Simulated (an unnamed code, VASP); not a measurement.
# Sr: VASP beside the unnamed code

```
Sr
1.0
     0.00000    2.96956    2.96956
     2.96956    0.00000    2.96956
     2.96956    2.96956    0.00000
Sr
1
Cartesian
  0.0000 0.0000 0.0000
```

Alike in both runs: functional PBEsol; k mesh 12 × 12 × 12; occupations fermi-dirac, width 0.15 eV; no spin polarisation.

The unnamed code relaxed the structure, and its values are those at the end. VASP's run is a single point on that final structure, the one shown.

|  | VASP | unnamed code |
| --- | --- | --- |
| version | VASP 6.6.1 | unnamed code |
| potentials or method | VASP PAW PBE potentials, release 64 (Sr_sv) | scalar-relativistic, plane waves, PAW |
| plane-wave cutoff (eV) | 520 | 420 |
| valence electrons in the cell | 10 | 10 |

|  | VASP | unnamed code | unnamed code less VASP |
| --- | --- | --- | --- |
| gap on the k mesh at the Fermi level (eV) | none | none | - |
| pressure (GPa) | 0.0 | 0.0 | -0.01 |

VASP's potentials were made for PBE, not for PBEsol, and the unnamed code warns of the same on its side. A gap of «none» marks a metal or a gap that the smearing closes.

Time and hardware:

- unnamed code: 2.2 s of wall time on 4 threads of an Arm Neoverse V2, started by `dft run input.yaml --threads 4 --pin off --max-ram 10240MiB --backend cpu --events-out ev --progress --plain --runs-dir out`.

Each time is that of a single run on a host shared with other jobs, which can slow it. The unnamed code's time covers its whole relaxation, of 4 steps. The unnamed code was a development build.
